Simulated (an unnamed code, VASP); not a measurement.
**Two plane-wave programs on AlGa3N4**

INCAR

```
SYSTEM = AlGa3N4
PREC = Accurate ; ENCUT = 520
EDIFF = 1E-6 ; ISMEAR = 0
SIGMA = 0.05 ; LREAL = .FALSE.
LASPH = .TRUE. ; NELM = 100
ALGO = Normal ; ISIF = 2
LWAVE = .FALSE. ; LCHARG = .FALSE.
GGA = CA ; NBANDS = 41
```

The input KPOINTS:

```
regular mesh
0
G
  6 6 6
  0 0 0
```

POSCAR

```
AlGa3N4
1.0
    4.6609967104      0.2165907187      0.2165907187
    0.2165907187      4.6609967104      0.2165907187
    0.2165907187      0.2165907187      4.6609967104
Al Ga N
1 3 4
Direct
    0.0000000000      0.0000000000      0.0000000000
    0.5000000000      0.5000000000      0.0000000000
    0.5000000000      0.0000000000      0.5000000000
    0.0000000000      0.5000000000      0.5000000000
    0.7548078379      0.7548078379      0.2451921621
    0.7548078379      0.2451921621      0.7548078379
    0.2451921621      0.7548078379      0.7548078379
    0.2451921621      0.2451921621      0.2451921621
```

Input for the unnamed code:

```yaml
crystal:
  lattice:
    - [4.6609967104, 0.2165907187, 0.2165907187]
    - [0.2165907187, 4.6609967104, 0.2165907187]
    - [0.2165907187, 0.2165907187, 4.6609967104]
  atoms:
    - { symbol: Al, position: [0.0, 0.0, 0.0] }
    - { symbol: Ga, position: [0.5, 0.5, 0.0] }
    - { symbol: Ga, position: [0.5, 0.0, 0.5] }
    - { symbol: Ga, position: [0.0, 0.5, 0.5] }
    - { symbol: "N", position: [0.7548078379, 0.7548078379, 0.2451921621] }
    - { symbol: "N", position: [0.7548078379, 0.2451921621, 0.7548078379] }
    - { symbol: "N", position: [0.2451921621, 0.7548078379, 0.7548078379] }
    - { symbol: "N", position: [0.2451921621, 0.2451921621, 0.2451921621] }
basis:
  ecutwfc: 520.0
kpoints:
  mp_grid: { grid: [6, 6, 6] }
hamiltonian:
  xc: lda
  pseudopotentials: { kind: paw, paw: { folder: soft_1 } }
scf:
  occupations: { method: gaussian, width: 0.05 }
output:
  forces: true
  stress: true
  eigenvalues: true
  write_density: true
  write_potential: true
  elf: true
  volumetric_format: npy
```

Alike in both runs: task single point; functional LDA; k mesh 6 × 6 × 6; occupations gaussian, width 0.05 eV; no spin polarisation.

|  | VASP | unnamed code |
| --- | --- | --- |
| version | VASP 6.6.1 | unnamed code |
| potentials or method | VASP PAW LDA potentials, release 64 (Al, Ga_d, N) | scalar-relativistic, plane waves, PAW |
| plane-wave cutoff (eV) | 520 | 520 |
| valence electrons in the cell | 62 | 62 |

The unnamed code gave:

* gap on the k mesh at the Fermi level (eV): 0.92
* least direct gap on the mesh (eV): 0.92
* pressure (GPa): -18.5
* traceless stress, the component that is largest in VASP (GPa): -10.71
* rms of the force components (eV/Å): 0.125

Q: Which values does VASP return?

A: gap on the k mesh at the Fermi level (eV): 0.92; least direct gap on the mesh (eV): 0.92; pressure (GPa): -18.0; traceless stress, the component that is largest in VASP (GPa): -10.90; rms of the force components (eV/Å): 0.105.

The unnamed code warns that its potentials were made for another functional, while VASP's fit it. LDA's correlation is that of Perdew and Zunger in VASP and of Perdew and Wang (1992) in the unnamed code. Atom by atom the forces differ by 0.024 eV/Å (rms over components).

How long it took:

- unnamed code: 9.4 s of wall time on 2 threads of an Arm Neoverse V2, started by `dft run input.yaml --threads 2 --pin off --max-ram 4096MiB --backend cpu --events-out ev --progress --plain --runs-dir out`.

Each time is that of a single run on a shared host, so it is rough. A time includes anything else that the run computed. The unnamed code was a development build.
